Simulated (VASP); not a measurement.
Input of a VASP 6.6.1 run:

Contents of POSCAR:

```
CsCl
1.0
    4.1406758997     -0.0360238803      0.0000000000
   -0.0360238803      4.1406758997      0.0000000000
    0.0000000000      0.0000000000      4.1406758997
Cs Cl
1 1
Direct
    0.0000000000      0.0000000000      0.0000000000
    0.5000000000      0.5000000000      0.5000000000
```

INCAR.step1

```
ALGO = Normal
EDIFF = 1E-5
ENCUT = 400
GGA = PE
GGA_COMPAT = False
ISIF = 2
ISMEAR = 0
LASPH = True
LREAL = False
LWAVE = True
NBANDS = 15
NELM = 120
PREC = Accurate
SIGMA = 0.01
```

Contents of INCAR.step2:

```
ALGO = Normal
EDIFF = 1E-6
ENCUT = 400
GGA = PE
GGA_COMPAT = False
HFSCREEN = 0.2079
ISIF = 2
ISMEAR = 0
ISTART = 1
LASPH = True
LCHARG = True
LELF = True
LHFCALC = True
LREAL = False
LVHAR = True
LWAVE = False
NBANDS = 15
NELM = 120
PREC = Accurate
PRECFOCK = Normal
SIGMA = 0.01
```

File KPOINTS:

```
k-points
0
Gamma
  4 4 4
```

Potentials or basis: VASP PAW PBE potentials, release 64 (Cs_sv, Cl).

Launch:

```bash
$ cat potpaw_PBE.64/Cs_sv/POTCAR potpaw_PBE.64/Cl/POTCAR > POTCAR
$ cp INCAR.step1 INCAR
$ mpirun -np 1 vasp_std > vasp.out
$ cp INCAR.step2 INCAR
$ mpirun -np 1 vasp_std > vasp.out
```

(1) Estimate the band gap on the k mesh.

(2) Predict the pressure.

## Answers

(1) 6.51 eV.

(2) 0.4 GPa.

Caveat: the cell differs from its parent crystal (shear xy strain -1.7%); the PAW data sets were made with another functional, which shifts forces and pressure a little; spin-orbit coupling is left out, which moves the levels of the heavy elements.

Time and hardware: the HSE06 single point behind this (2 atoms in its input) took 9.1 min of wall time on one MPI rank of Intel Xeon Platinum 8259CL (Skylake/Cascade Lake). The host was shared, so the time is rough.
